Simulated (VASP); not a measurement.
# SrTiO3 (I4/mcm) in VASP: a series of runs

The runs below take SrTiO3 through single point, with PBE.

Everything below comes from runs of VASP 6.6.1. Logs are shortened: lines on timing, memory, paths and dates and some standing lists are left out, and cuts for length are marked.

### Step 1. The cell of the first run

Symmetry: I4/mcm, No. 140, tetragonal system. Conventional cell: a = 5.500 Å, b = 5.500 Å, c = 7.815 Å, α = 90.00°, β = 90.00°, γ = 90.00°. Sr (site symmetry -42m) has 12 O at 2.64 to 2.88 Å and 8 Ti at 3.37 Å within 3.5 Å. Ti (site symmetry 4/m) has 6 O at 1.95 Å within 2.6 Å. O (site symmetry 422) has 2 Ti at 1.95 Å within 2.6 Å. Within 2.9 Å of O (site symmetry m2m) lie 2 Ti at 1.95 Å and 4 Sr at 2.64 to 2.88 Å and 8 O at 2.76 Å.

### Step 2. Single point, PBE

File INCAR:

```
  PREC = Accurate
  ENCUT = 520
  EDIFF = 1E-6
  ISMEAR = 0
  SIGMA = 0.05
  LREAL = False
  LASPH = True
  NELM = 80
  ALGO = Normal
  ISIF = 2
  LWAVE = False
  LCHARG = False
  GGA = PE
  NBANDS = 51
```

File KPOINTS:

```
regular mesh
0
Gamma
  8 8 8
```

File POSCAR:

```
SrTiO3
1.0
   -2.7498020203      2.7498020203      3.9072601346
    2.7498020203     -2.7498020203      3.9072601346
    2.7498020203      2.7498020203     -3.9072601346
Sr Ti O
2 2 6
Direct
    0.7500000000      0.2500000000      0.5000000000
    0.2500000000      0.7500000000      0.5000000000
    0.0000000000      0.0000000000      0.0000000000
    0.5000000000      0.5000000000      0.0000000000
    0.2500000000      0.2500000000      0.0000000000
    0.7500000000      0.7500000000      0.0000000000
    0.7280787197      0.2280787197      0.9561574394
    0.2280787197      0.2719212803      0.5000000000
    0.2719212803      0.7719212803      0.0438425606
    0.7719212803      0.7280787197      0.5000000000
```

Potentials or basis: VASP PAW PBE potentials, release 64 (Sr_sv, Ti_sv, O).

Launch:

```sh
$ cat potpaw_PBE.64/Sr_sv/POTCAR potpaw_PBE.64/Ti_sv/POTCAR potpaw_PBE.64/O/POTCAR > POTCAR
$ mpirun -np 1 vasp_std > vasp.out
```

OUTCAR:

```text
PREC = Accurate
   ENCUT = 520
   EDIFF = 1E-6
   ISMEAR = 0
   LREAL = False
   LASPH = True
   NELM = 80
   ISIF = 2
   GGA = PE

 ion  position               nearest neighbor table
   1  0.750  0.250  0.500-   7 2.64   8 2.64   9 2.64  10 2.64   5 2.75   6 2.75   6 2.75   5 2.75
                            10 2.88   9 2.88   8 2.88   7 2.88   4 3.37   3 3.37   3 3.37   4 3.37
   2  0.250  0.750  0.500-   7 2.64   8 2.64   9 2.64  10 2.64   5 2.75   6 2.75   5 2.75   6 2.75
                             9 2.88  10 2.88   8 2.88   7 2.88   3 3.37   4 3.37   4 3.37   3 3.37
   3  0.000  0.000  0.000-   7 1.95   8 1.95   9 1.95  10 1.95   5 1.95   6 1.95   1 3.37   2 3.37
                             1 3.37   2 3.37   2 3.37   2 3.37   1 3.37   1 3.37
   4  0.500  0.500  0.000-   7 1.95   9 1.95  10 1.95   8 1.95   5 1.95   6 1.95   2 3.37   1 3.37
                             2 3.37   1 3.37   2 3.37   2 3.37   1 3.37   1 3.37
   5  0.250  0.250  0.000-   3 1.95   4 1.95   1 2.75   2 2.75   2 2.75   1 2.75
   6  0.750  0.750  0.000-   3 1.95   4 1.95   1 2.75   2 2.75   1 2.75   2 2.75
   7  0.728  0.228  0.956-   3 1.95   4 1.95   1 2.64   2 2.64   2 2.88   1 2.88
   8  0.228  0.272  0.500-   4 1.95   3 1.95   1 2.64   2 2.64   1 2.88   2 2.88
   9  0.272  0.772  0.044-   3 1.95   4 1.95   1 2.64   2 2.64   2 2.88   1 2.88
  10  0.772  0.728  0.500-   3 1.95   4 1.95   1 2.64   2 2.64   1 2.88   2 2.88

  LATTYP: Found a body centered tetragonal cell.
 ALAT       =     5.4996040406
 C/A-ratio  =     1.4209241632

  Lattice vectors:

 A1 = (  -2.7498020203,   2.7498020203,   3.9072601346)
 A2 = (   2.7498020203,  -2.7498020203,   3.9072601346)
 A3 = (   2.7498020203,   2.7498020203,  -3.9072601346)

Analysis of symmetry for initial positions (statically):
=====================================================================
 Subroutine PRICEL returns:
 Original cell was already a primitive cell.

 Routine SETGRP: Setting up the symmetry group for a
 body centered tetragonal supercell.

 Subroutine GETGRP returns: Found 16 space group operations
 (whereof  8 operations were pure point group operations)
 out of a pool of 16 trial point group operations.

The static configuration has the point symmetry C_4h.
 The point group associated with its full space group is D_4h.

Analysis of symmetry for dynamics (positions and initial velocities):
=====================================================================
 Subroutine PRICEL returns:
 Original cell was already a primitive cell.

 Routine SETGRP: Setting up the symmetry group for a
 body centered tetragonal supercell.

 Subroutine GETGRP returns: Found 16 space group operations
 (whereof  8 operations were pure point group operations)
 out of a pool of 16 trial point group operations.

The dynamic configuration has the point symmetry C_4h.
 The point group associated with its full space group is D_4h.

 Subroutine INISYM returns: Found 16 space group operations
 (whereof  8 operations are pure point group operations),
 and found     1 'primitive' translations

----------------------------------------------------------------------------------------

                                     Primitive cell

  volume of cell :     118.1776

  direct lattice vectors                    reciprocal lattice vectors
    -2.749802020  2.749802020  3.907260135     0.000000000  0.181831272  0.127966908
     2.749802020 -2.749802020  3.907260135     0.181831272  0.000000000  0.127966908
     2.749802020  2.749802020 -3.907260135     0.181831272  0.181831272  0.000000000

  length of vectors
     5.512667599  5.512667599  5.512667599     0.222346894  0.222346894  0.257148251

  position of ions in fractional coordinates (direct lattice)
     0.750000000  0.250000000  0.500000000
     0.250000000  0.750000000  0.500000000
     0.000000000  0.000000000  0.000000000
     0.500000000  0.500000000  0.000000000
     0.250000000  0.250000000  0.000000000
     0.750000000  0.750000000  0.000000000
     0.728078720  0.228078720  0.956157439
     0.228078720  0.271921280  0.500000000
     0.271921280  0.771921280  0.043842561
     0.771921280  0.728078720  0.500000000

  ion indices of the primitive-cell ions
   primitive index   ion index
                 1           1
                 2           2
                 3           3
                 4           4
                 5           5
                 6           6
                 7           7
                 8           8
                 9           9
                10          10

----------------------------------------------------------------------------------------

 KPOINTS: regular mesh

Automatic generation of k-mesh.
 Grid dimensions read from file:
 generate k-points for:    8    8    8

 Generating k-lattice:

  Cartesian coordinates                     Fractional coordinates (reciprocal lattice)
     0.000000000  0.022728909  0.015995864     0.125000000  0.000000000 -0.000000000
     0.022728909  0.000000000  0.015995864     0.000000000  0.125000000 -0.000000000
     0.022728909  0.022728909  0.000000000     0.000000000  0.000000000  0.125000000

  Length of vectors
     0.027793362  0.027793362  0.032143531

  Shift w.r.t. Gamma in fractional coordinates (k-lattice)
     0.000000000  0.000000000  0.000000000

 Subroutine IBZKPT returns following result:
 ===========================================

 Found     59 irreducible k-points:

 Following reciprocal coordinates:
            Coordinates               Weight
  0.000000  0.000000  0.000000      1.000000
  0.125000  0.000000 -0.000000      8.000000
  0.250000  0.000000 -0.000000      8.000000
  0.375000 -0.000000  0.000000      8.000000
  0.500000  0.000000 -0.000000      4.000000
  0.125000  0.125000 -0.000000      8.000000
[... 16 lines left out ...]
  0.250000  0.125000  0.125000     16.000000
  0.375000  0.125000  0.125000      8.000000
 [... further k-points ...]
   k-points           NKPTS =     59   k-points in BZ     NKDIM =     59   number of bands    NBANDS=     51
   number of dos      NEDOS =    301   number of ions     NIONS =     10
   total plane-waves  NPLWV =  74088
   dimension x,y,z NGX =    42 NGY =   42 NGZ =   42
   dimension x,y,z NGXF=    84 NGYF=   84 NGZF=   84
   ions per type =               2   2   6
   NGX,Y,Z   is equivalent  to a cutoff of  12.67, 12.67, 12.67 a.u.
   NGXF,Y,Z  is equivalent  to a cutoff of  25.33, 25.33, 25.33 a.u.
 SYSTEM =  unknown system
   PREC   = accura    normal or accurate (medium, high low for compatibility)
   ISTART =      0    job   : 0-new  1-cont  2-samecut
   ICHARG =      2    charge: 1-file 2-atom 10-const
   ISPIN  =      1    spin polarized calculation?
   LNONCOLLINEAR =      F non collinear calculations
   LSORBIT =      F    spin-orbit coupling
   LASPH  =      T    aspherical Exc in radial PAW
   ENCUT  =  520.0 eV  38.22 Ry    6.18 a.u.  10.25 10.25 10.25*2*pi/ulx,y,z
   NELM   =     80;   NELMIN=  2; NELMDL= -5     # of ELM steps
   EDIFF  = 0.1E-05   stopping-criterion for ELM
   LREAL  =      F    real-space projection
   EDIFFG = 0.1E-04   stopping-criterion for IOM
   NSW    =      0    number of steps for IOM
   IBRION =     -1    ionic relax: 0-MD 1-quasi-New 2-CG
   NFREE  =      0    steps in history (QN), initial steepest desc. (CG)
   ISIF   =      2    stress and relaxation
   ISYM   =      2    0-nonsym 1-usesym 2-fastsym
   POTIM  = 0.5000    time-step for ionic-motion
   TEBEG  =    0.0;   TEEND  =   0.0 temperature during run
   PSTRESS=    0.0 pullay stress
   NELECT =      80.0000    total number of electrons
   NUPDOWN=      -1.0000    fix difference up-down
   EMIN   =  10.00;   EMAX   =-10.00  energy-range for DOS
   EFERMI =   0.00;   METHOD = LEGACY
   ISMEAR =     0;   SIGMA  =   0.05  broadening in eV -4-tet -1-fermi 0-gaus
   EFERMI_NEDOS =   21; number of points for ismear=-14 and -15
   IALGO  =     38    algorithm
   IMIX   =      4    mixing-type and parameters
     AMIX     =   0.40;   BMIX     =  1.00
     AMIX_MAG =   1.60;   BMIX_MAG =  1.00
  volume/ion in A,a.u.               =      11.82        79.75
  Fermi-wavevector in a.u.,A,eV,Ry     =   1.437451  2.716389 28.113254  2.066266
  Thomas-Fermi vector in A             =   2.556527
   LORBIT       =      0    0 simple, 1 ext, 2 COOP (PROOUT), +10 PAW based schemes
   GGA     = PE    functional components
   LHFCALC =     F    Hartree Fock is set to
   AEXX    =    0.0000 exact exchange contribution
   IVDW    =     0    specifies the selected vdW correction
   LEPSILON=     F    determine dielectric tensor
   LRPA    =     F    only Hartree local field effects (RPA)
 non-spin polarized calculation
 Gauss-broadening in eV      SIGMA  =   0.05
  energy-cutoff  :      520.00
  volume of cell :      118.18
 maximum number of plane-waves:      3234
 NGX is ok and might be reduce to    42

 number of electron      80.0000006 magnetization

 Free energy of the ion-electron system (eV)
  ---------------------------------------------------
  ext. energy  EPLUGINS =         0.00000000
  ---------------------------------------------------
  free energy    TOTEN  =       -80.13416006 eV

  energy without entropy =      -80.13416006  energy(sigma->0) =      -80.13416006

 E-fermi :   4.5239     XC(G=0): -11.3122

 val. band max:        4.1307089689   @ k =  -0.1250   0.1250   0.0000
 cond. band min:       6.0901783701   @ k =   0.0000   0.0000   0.0000
 fundamental gap:      1.9594694011
 Fermi energy:         4.5239265557

 k-point     1 :       0.0000    0.0000    0.0000
  band No.  band energies     occupation
      1     -52.2605      2.00000
      2     -52.2557      2.00000
      3     -28.5743      2.00000
      4     -28.5731      2.00000
      5     -28.5731      2.00000
      6     -28.5094      2.00000
[... 43 lines left out ...]
     50       9.9329      0.00000
     51      10.5791      0.00000
[... 1240 lines left out ...]
     50      11.3123      0.00000
     51      11.8695      0.00000

 [... further k-points ...]

------------------------ aborting loop because EDIFF is reached ----------------------------------------

  FORCE on cell =-STRESS in cart. coord.  units (eV):
  Direction    XX          YY          ZZ          XY          YZ          ZX
  --------------------------------------------------------------------------------------
  -------------------------------------------------------------------------------------
  Total        4.5164497      4.5164497      4.5887407      0.0000000     -0.0000000      0.0000000
  in kB       61.2311747     61.2311747     62.2112505      0.0000000     -0.0000000      0.0000000
  external PRESSURE =      61.5578667 kB  Pullay stress =       0.0000000 kB

 VOLUME and BASIS-vectors are now :
 -----------------------------------------------------------------------------
  energy-cutoff  :      520.00
  volume of cell :      118.18
      direct lattice vectors                 reciprocal lattice vectors
    -2.749802020  2.749802020  3.907260135     0.000000000  0.181831272  0.127966908
     2.749802020 -2.749802020  3.907260135     0.181831272  0.000000000  0.127966908
     2.749802020  2.749802020 -3.907260135     0.181831272  0.181831272  0.000000000

 POSITION                                       TOTAL-FORCE (eV/Angst)
 -----------------------------------------------------------------------------------
      0.00000      2.74980      1.95363        -0.000000     -0.000000     -0.000000
      2.74980      0.00000      1.95363        -0.000000     -0.000000     -0.000000
      0.00000      0.00000      0.00000        -0.000000     -0.000000     -0.000000
      0.00000      0.00000      3.90726        -0.000000     -0.000000     -0.000000
      0.00000      0.00000      1.95363        -0.000000     -0.000000     -0.000000
      0.00000      0.00000      5.86089        -0.000000     -0.000000     -0.000000
      1.25434      4.00414      0.00000        -0.009753     -0.009753      0.000000
      1.49546      1.25434      0.00000         0.009753     -0.009753      0.000000
      1.49546     -1.25434      3.90726         0.009753      0.009753     -0.000000
      1.25434      1.49546      3.90726        -0.009753      0.009753      0.000000
 -----------------------------------------------------------------------------------
    total drift:                               -0.000000      0.000000      0.000000

  FREE ENERGIE OF THE ION-ELECTRON SYSTEM (eV)
  ---------------------------------------------------
  free  energy   TOTEN  =       -80.1341600625 eV

  energy  without entropy=      -80.1341600625  energy(sigma->0) =      -80.13416006
```

Run time: 8.8 min. Hardware: 1 thread of Intel Xeon Platinum 8488C (Sapphire Rapids), shared host; peak memory 0.45 GiB.

What came out:

```yaml
Free_energy: -80.1342 eV
Pressure: 6.2 GPa
Largest_force: 0.014 eV/Å
Band_gap_on_the_k_mesh: 1.96 eV
```

Forces in eV/Å, atoms in the order of the input:
```
Sr   0.000  0.000  0.000
Sr   0.000  0.000  0.000
Ti   0.000  0.000  0.000
Ti   0.000  0.000  0.000
O    0.000  0.000  0.000
O    0.000  0.000  0.000
O   -0.010 -0.010  0.000
O    0.010 -0.010  0.000
O    0.010  0.010  0.000
O   -0.010  0.010  0.000
```

Caveat: the cell stands under pressure. A k mesh can miss the band edges.

### Step 3. Single point, PBE

This run uses another cell than the first one, of 12.18 Å³/atom.

File INCAR:

```
SYSTEM = SrTiO3
PREC     = Accurate       ! precision mode
ENCUT    = 520            ! plane-wave cutoff, eV
EDIFF    = 1E-6           ! SCF threshold, eV
ISMEAR   = 0              ! smearing method
SIGMA    = 0.05           ! smearing width, eV
LREAL    = .FALSE.        ! projectors in reciprocal space
LASPH    = .TRUE.         ! aspherical terms in the spheres
NELM     = 60             ! most SCF steps
ALGO     = Normal         ! electronic algorithm
ISIF     = 2              ! what is computed and relaxed
LWAVE    = .FALSE.        ! write WAVECAR
LCHARG   = .FALSE.        ! write CHGCAR
GGA      = PE             ! functional
NBANDS   = 51             ! bands
```

File KPOINTS:

```
regular mesh
0
G
  8 8 8
  0 0 0
```

File POSCAR:

```
SrTiO3
1.0
   -2.7775777983      2.7775777983      3.9467274087
    2.7775777983     -2.7775777983      3.9467274087
    2.7775777983      2.7775777983     -3.9467274087
Sr Ti O
2 2 6
Direct
    0.7500000000      0.2500000000      0.5000000000
    0.2500000000      0.7500000000      0.5000000000
    0.0000000000      0.0000000000      0.0000000000
    0.5000000000      0.5000000000      0.0000000000
    0.2500000000      0.2500000000      0.0000000000
    0.7500000000      0.7500000000      0.0000000000
    0.7280787197      0.2280787197      0.9561574393
    0.2280787197      0.2719212803      0.5000000000
    0.2719212803      0.7719212803      0.0438425607
    0.7719212803      0.7280787197      0.5000000000
```

Potentials or basis: VASP PAW PBE potentials, release 64 (Sr_sv, Ti_sv, O).

Launch:

```sh
$ cat potpaw_PBE.64/Sr_sv/POTCAR potpaw_PBE.64/Ti_sv/POTCAR potpaw_PBE.64/O/POTCAR > POTCAR
$ mpirun -np 1 vasp_std > vasp.out
```

Run time: 13 min. Hardware: 1 thread of Intel Xeon Platinum 8488C (Sapphire Rapids), shared host; peak memory 0.45 GiB.

The run converged. Its results:

* Free energy: -80.2136 eV
* Pressure: 0.6 GPa
* Largest force: 0.004 eV/Å
* Band gap on the k mesh: 1.90 eV

Forces on the atoms (eV/Å):
```
Sr   0.000  0.000  0.000
Sr   0.000  0.000  0.000
Ti   0.000  0.000  0.000
Ti   0.000  0.000  0.000
O    0.000  0.000  0.000
O    0.000  0.000  0.000
O    0.003  0.003  0.000
O   -0.003  0.003  0.000
O   -0.003 -0.003  0.000
O    0.003 -0.003  0.000
```

Levels at points of the mesh, in eV from the valence-band top:
```csv
k point,band 38,band 39,band 40,band 41,band 42,band 43
"(0.00, 0.00, 0.00)",-0.11,0.00,0.00,1.90,1.90,1.91
"(0.50, 0.00, 0.00)",-0.75,-0.56,-0.56,3.28,3.28,3.32
"(0.50, 0.50, 0.00)",-0.68,-0.67,-0.05,2.02,3.63,3.65
"(0.50, 0.50, 0.50)",-0.63,-0.63,-0.07,2.05,3.59,3.59
```

A k mesh can miss the band edges. A hybrid or GW would open this gap; PBE tends to underestimate it.
